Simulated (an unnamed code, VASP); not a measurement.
Two plane-wave programs on Si2P

```
CELL_PARAMETERS angstrom
3.15723 0.00000 0.00000
0.00000 3.15723 0.00000
0.00000 0.00000 4.95666
ATOMIC_POSITIONS crystal
Si 0.00000 0.00000 0.74588
Si 0.00000 0.00000 0.25412
P 0.50000 0.50000 0.00000
```

Alike in both runs: functional PBE; k mesh 14 × 14 × 10; occupations gaussian, width 0.1 eV; no spin polarisation.

The unnamed code relaxed the structure, and its values are those at the end. VASP's run is a single point on that final structure, the one shown.

|  | VASP | unnamed code |
| --- | --- | --- |
| version | VASP 6.6.1 | unnamed code |
| potentials or method | VASP PAW PBE potentials, release 64 (Si, P) | scalar-relativistic, plane waves, PAW |
| plane-wave cutoff (eV) | 520 | 420 |
| valence electrons in the cell | 13 | 13 |

The unnamed code gave:

```
gap on the k mesh at the Fermi level (eV) : none
pressure (GPa)                            : 0.0
rms of the force components (eV/Å)        : 0.002
```

What did VASP give for the same quantities?

gap on the k mesh at the Fermi level (eV): none; pressure (GPa): -0.1; rms of the force components (eV/Å): 0.004.

A gap of «none» marks a metal or a gap that the smearing closes.

Time and hardware:

|  | unnamed code | VASP |
| --- | --- | --- |
| wall time | 51 s | not given |
| run on | 1 thread | 1 core |
| processor | AMD EPYC 7R43 (Zen 3) | AMD EPYC 7R13 |
| launch command | `dft run input.yaml --threads 1 --pin off --max-ram 2560MiB --backend cpu --events-out ev --progress --plain --runs-dir out` | `mpirun -np 1 vasp_std > vasp.out` |

Each time is that of a single run on a host shared with other jobs, which can slow it. The unnamed code's time covers its whole relaxation, of 5 steps. The unnamed code was a development build. These times show the scale of the cost.
